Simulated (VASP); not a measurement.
# Ni (Pm-3m) in VASP: notebook, part 2 of 2

VASP 6.6.1. Earlier steps stand in the parts before.

## 4. Single point, r2SCAN

This run uses another cell than the first one, of 12.04 Å³/atom.

Input file POSCAR:

```
Ni
1.0
    2.2921012302      0.0000000000      0.0000000000
    0.0000000000      2.2921012302      0.0000000000
    0.0000000000      0.0000000000      2.2921012302
Ni
1
Direct
    0.0000000000      0.0000000000      0.0000000000
```

Input file INCAR.step1:

```
SYSTEM = Ni
  PREC = Accurate
  ENCUT = 520
  ISMEAR = -1
  SIGMA = 0.1
  LREAL = .FALSE.
  LASPH = .TRUE.
  NELM = 80
  NBANDS = 11
  GGA = PE
  ALGO = Normal
  EDIFF = 1E-4
  LWAVE = .TRUE.
  LCHARG = .FALSE.
```

Input file INCAR.step2:

```
SYSTEM = Ni
  PREC = Accurate
  ENCUT = 520
  EDIFF = 1E-6
  ISMEAR = -1
  SIGMA = 0.1
  LREAL = .FALSE.
  LASPH = .TRUE.
  NELM = 80
  ALGO = Normal
  ISIF = 2
  LWAVE = .FALSE.
  LCHARG = .TRUE.
  METAGGA = R2SCAN
  LMIXTAU = .TRUE.
  LELF = .TRUE.
  LVHAR = .TRUE.
  NBANDS = 11
  ISTART = 1
```

Input file KPOINTS:

```
Automatic mesh
0
G
  22 22 22
  0 0 0
```

Potentials or basis: VASP PAW PBE potentials, release 64 (Ni).

Run with:

```console
cat potpaw_PBE.64/Ni/POTCAR > POTCAR
cp INCAR.step1 INCAR
mpirun -np 1 vasp_std > vasp.out
cp INCAR.step2 INCAR
mpirun -np 1 vasp_std > vasp.out
```

OUTCAR:

```text
SYSTEM = Ni
   PREC = Accurate
   ENCUT = 520
   EDIFF = 1E-6
   ISMEAR = -1
   LREAL = .FALSE.
   LASPH = .TRUE.
   NELM = 80
   ISIF = 2
   METAGGA = R2SCAN
   ISTART = 1

 ion  position               nearest neighbor table
   1  0.000  0.000  0.000-

  LATTYP: Found a simple cubic cell.
 ALAT       =     2.2921012302

  Lattice vectors:

 A1 = (   2.2921012302,   0.0000000000,   0.0000000000)
 A2 = (   0.0000000000,   2.2921012302,   0.0000000000)
 A3 = (   0.0000000000,   0.0000000000,   2.2921012302)

[... 506 lines left out ...]
      4       7.6093      1.72327
      5       7.7028      1.41914
      6       7.7350      1.27830
      7      25.7999      0.00000
      8      26.5470      0.00000
      9      29.5433      0.00000
     10      33.5763      0.00000
     11      36.2479      0.00000

 [... further k-points ...]
[... 5 lines left out ...]
  --------------------------------------------------------------------------------------
  -------------------------------------------------------------------------------------
  Total        0.0271191      0.0271191      0.0271191      0.0000000      0.0000000     -0.0000000
  in kB        3.6081491      3.6081491      3.6081491      0.0000000      0.0000000     -0.0000000
  external PRESSURE =       3.6081491 kB  Pullay stress =       0.0000000 kB

 VOLUME and BASIS-vectors are now :
 -----------------------------------------------------------------------------
  energy-cutoff  :      520.00
  volume of cell :       12.04
      direct lattice vectors                 reciprocal lattice vectors
     2.292101230  0.000000000  0.000000000     0.436280905  0.000000000  0.000000000
     0.000000000  2.292101230  0.000000000     0.000000000  0.436280905  0.000000000
     0.000000000  0.000000000  2.292101230     0.000000000  0.000000000  0.436280905

 POSITION                                       TOTAL-FORCE (eV/Angst)
 -----------------------------------------------------------------------------------
      0.00000      0.00000      0.00000         0.000000      0.000000      0.000000
 -----------------------------------------------------------------------------------
    total drift:                                0.000000      0.000000      0.000000

  FREE ENERGIE OF THE ION-ELECTRON SYSTEM (eV)
  ---------------------------------------------------
  free  energy   TOTEN  =       -11.1661870292 eV

  energy  without entropy=      -11.0982852917  energy(sigma->0) =      -11.13223616
```

OSZICAR.step1:

```text
N       E                     dE             d eps       ncg     rms          rms(c)
DAV:   1     0.304957761360E+02    0.30496E+02   -0.49584E+03  8182   0.121E+03
DAV:   2    -0.454149323324E+01   -0.35037E+02   -0.33350E+02  8276   0.170E+02
DAV:   3    -0.556736957150E+01   -0.10259E+01   -0.10136E+01  9175   0.337E+01
DAV:   4    -0.557656331207E+01   -0.91937E-02   -0.91910E-02  8933   0.289E+00
DAV:   5    -0.557677020229E+01   -0.20689E-03   -0.20688E-03  9063   0.412E-01    0.839E+00
DAV:   6    -0.513482584825E+01    0.44194E+00   -0.11854E+01  9316   0.487E+01    0.580E+00
DAV:   7    -0.480002888937E+01    0.33480E+00   -0.24404E+00  9238   0.207E+01    0.159E+00
DAV:   8    -0.478754780562E+01    0.12481E-01   -0.14715E-02 11092   0.104E+00    0.442E-01
DAV:   9    -0.478628767428E+01    0.12601E-02   -0.23416E-03 11788   0.362E-01    0.561E-02
DAV:  10    -0.478630361175E+01   -0.15937E-04   -0.24261E-05  4889   0.627E-02
   1 F= -.47863036E+01 E0= -.47492642E+01  d E =-.740788E-01
```

Wall time 3.1 min (1 thread of Intel Xeon 8259CL, shared host); peak memory 0.16 GiB.

What came out:

| Property | Result |
| --- | --- |
| Free energy | -11.1662 eV |
| Pressure | 0.4 GPa |
| Band gap on the k mesh | zero (bands 5 and 6 overlap by 1.48 eV) |

Levels at points of the mesh, in eV from the Fermi level:
| k point | band 1 | band 2 | band 3 | band 4 | band 5 | band 6 | band 7 | band 8 | band 9 | band 10 |
| --- | --- | --- | --- | --- | --- | --- | --- | --- | --- | --- |
| (0.00, 0.00, 0.00) | -8.40 | -3.53 | -3.53 | 0.02 | 0.02 | 0.02 | 21.05 | 21.05 | 21.05 | 24.78 |
| (0.50, 0.00, 0.00) | -3.92 | -3.04 | -1.13 | -1.13 | -1.05 | 0.12 | 4.33 | 26.01 | 28.68 | 28.98 |
| (0.50, 0.50, 0.00) | -4.27 | -2.66 | -0.89 | -0.89 | 0.91 | 5.69 | 5.69 | 12.18 | 12.58 | 33.25 |
| (0.50, 0.50, 0.50) | -3.23 | -3.23 | -3.23 | 0.98 | 0.98 | 12.88 | 12.88 | 12.88 | 14.87 | 18.22 |

Caveat: the PAW data sets were made with another functional, which shifts forces and pressure a little; the run has no spin polarisation.

## 5. Relaxation of cell and atoms, r2SCAN

This run uses another cell than the first one, of 11.81 Å³/atom.

Input file POSCAR:

```
Ni
1.0
    2.2775907947      0.0000000000      0.0000000000
    0.0000000000      2.2775907947      0.0000000000
    0.0000000000      0.0000000000      2.2775907947
Ni
1
Direct
    0.0000000000      0.0000000000      0.0000000000
```

Input file INCAR.step1:

```
PREC = Accurate
ENCUT = 600
ISMEAR = -1
SIGMA = 0.1
LREAL = F
LASPH = T
NELM = 100
GGA = PE
ALGO = Normal
EDIFF = 1E-4
LWAVE = T
LCHARG = F
```

Input file INCAR.step2:

```
PREC = Accurate
ENCUT = 600
EDIFF = 1E-6
ISMEAR = -1
SIGMA = 0.1
LREAL = F
LASPH = T
NELM = 100
ALGO = Normal
ISIF = 3
LWAVE = F
LCHARG = F
METAGGA = R2SCAN
LMIXTAU = T
IBRION = 2
NSW = 80
EDIFFG = -0.01
ISTART = 1
```

Input file KPOINTS:

```
Automatic mesh
0
Gamma
  14 14 14
```

Run with:

```console
cat potpaw_PBE.64/Ni/POTCAR > POTCAR
cp INCAR.step1 INCAR
mpirun -np 1 vasp_std > vasp.out
cp INCAR.step2 INCAR
mpirun -np 1 vasp_std > vasp.out
```

It took 2.8 min on 1 thread of Intel Xeon 8259CL, shared host; peak memory 0.14 GiB.

The run converged. Its results:

```yaml
Free_energy: -11.1646 eV
Relaxed_volume: 12.06 Å³/atom
Relaxed_cell: a = 2.293 Å, b = 2.293 Å, c = 2.293 Å, α = 90.00°, β = 90.00°, γ = 90.00°
Space_group_after_relaxing_to_0.1_Å: Pm-3m (No. 221)
Energy_gained_by_relaxing: 2.6 meV/atom
Ionic_steps: 3
Pressure_after_relaxing: 0.0 GPa
Band_gap_on_the_k_mesh: zero (bands 5 and 6 overlap by 1.52 eV)
```

The path:
| step | energy change (eV) | largest force (eV/Å) | pressure (GPa) | volume (Å³) |
| --- | --- | --- | --- | --- |
| 1 | 0.0000 | 0.0000 | 3.56 | 11.81 |
| 2 | -0.0008 | 0.0000 | -2.55 | 12.27 |
| 3 | -0.0026 | 0.0000 | -0.03 | 12.06 |

Final structure:
```
Ni
1.0
     2.29297    0.00000    0.00000
     0.00000    2.29297    0.00000
     0.00000    0.00000    2.29297
Ni
1
Cartesian
  0.0000 0.0000 0.0000
```

Levels at points of the mesh, in eV from the Fermi level:
```
           k point  band 2  band 3  band 4  band 5  band 6  band 7  band 8  band 9
(0.00, 0.00, 0.00)   -3.53   -3.53    0.02    0.02    0.02   21.03   21.03   21.03
(0.50, 0.00, 0.00)   -3.04   -1.12   -1.12   -1.05    0.11    4.32   26.00   28.66
(0.50, 0.50, 0.00)   -2.66   -0.89   -0.89    0.91    5.69    5.69   12.17   12.56
(0.50, 0.50, 0.50)   -3.23   -3.23    0.97    0.97   12.86   12.86   12.86   14.87
```

Caveat: the PAW data sets were made with another functional, which shifts forces and pressure a little; the run has no spin polarisation.

## 6. Single point, r2SCAN, non-collinear spin, zero start, spin-orbit coupling

This run uses another cell than the first one, of 12.04 Å³/atom.

Input file POSCAR:

```
Ni
1.0
    2.2921012302      0.0000000000      0.0000000000
    0.0000000000      2.2921012302      0.0000000000
    0.0000000000      0.0000000000      2.2921012302
Ni
1
Direct
    0.0000000000      0.0000000000      0.0000000000
```

Input file INCAR.step1:

```
  ALGO = Normal
  EDIFF = 1E-4
  ENCUT = 520
  GGA = PE
  GGA_COMPAT = False
  ISMEAR = -1
  LASPH = True
  LCHARG = False
  LMAXMIX = 4
  LNONCOLLINEAR = True
  LREAL = False
  LSORBIT = True
  LWAVE = True
  MAGMOM = 0 0 0
  NBANDS = 21
  NELM = 150
  PREC = Accurate
  SIGMA = 0.1
```

Input file INCAR.step2:

```
  ALGO = Normal
  EDIFF = 1E-7
  ENCUT = 520
  GGA_COMPAT = False
  ISIF = 2
  ISMEAR = -1
  ISTART = 1
  LASPH = True
  LCHARG = True
  LMAXMIX = 4
  LMIXTAU = True
  LNONCOLLINEAR = True
  LORBIT = 11
  LORBMOM = True
  LREAL = False
  LSORBIT = True
  LVHAR = True
  LWAVE = False
  MAGMOM = 0 0 0
  METAGGA = R2SCAN
  NBANDS = 21
  NELM = 150
  PREC = Accurate
  SIGMA = 0.1
```

Input file KPOINTS:

```
k-points
0
Gamma
  14 14 14
```

Potentials or basis: VASP PAW PBE potentials, release 64 (Ni).

Run with:

```console
cat potpaw_PBE.64/Ni/POTCAR > POTCAR
cp INCAR.step1 INCAR
mpirun -np 1 vasp_ncl > vasp.out
cp INCAR.step2 INCAR
mpirun -np 1 vasp_ncl > vasp.out
```

Run time: 8.5 min. Hardware: 1 thread of Intel Xeon 8259CL, shared host; peak memory 0.19 GiB.

It converged, with:

| Property | Result |
| --- | --- |
| Free energy | -11.1751 eV |
| Pressure | 0.4 GPa |
| Net moment | 0.00 μB per cell |
| Valence electrons inside the program's atomic spheres | Ni 9.37 |

Moments on the atoms (μB; x, y, z):
```
Ni  0.00 0.00 0.00
```

Caveat: the PAW data sets were made with another functional, which shifts forces and pressure a little.

## 7. Overview

| task | spin | cell | k mesh | cutoff (eV) | gap on the mesh (eV) | pressure (GPa) |
| --- | --- | --- | --- | --- | --- | --- |
| single point | off | a = 2.352 Å, 1 atom | 15 × 15 × 15 | 520 | none | -10.2 |
| single point | off | a = 2.380 Å, 1 atom | 15 × 15 × 15 | 520 | none | -13.9 |
| single point | off | a = 2.292 Å, 1 atom | 22 × 22 × 22 | 520 | none | 0.4 |
| relaxation of cell and atoms | off | relaxed from a = 2.278 Å, 1 atom | 14 × 14 × 14 | 600 | none | 0.0 |
| single point | non-collinear, zero start, SOC | a = 2.292 Å, 1 atom | 14 × 14 × 14 | 520 | - | 0.4 |

Alike in all rows: level r2SCAN; potentials or basis VASP PAW PBE potentials, release 64 (Ni); smearing fermi-dirac 0.1 eV.

Caveats: the PAW data sets were made with another functional, which shifts forces and pressure a little; the cell stands under tension (at least some runs).

Total energies depend on the potentials used, so only differences within one code and one set of settings carry meaning.
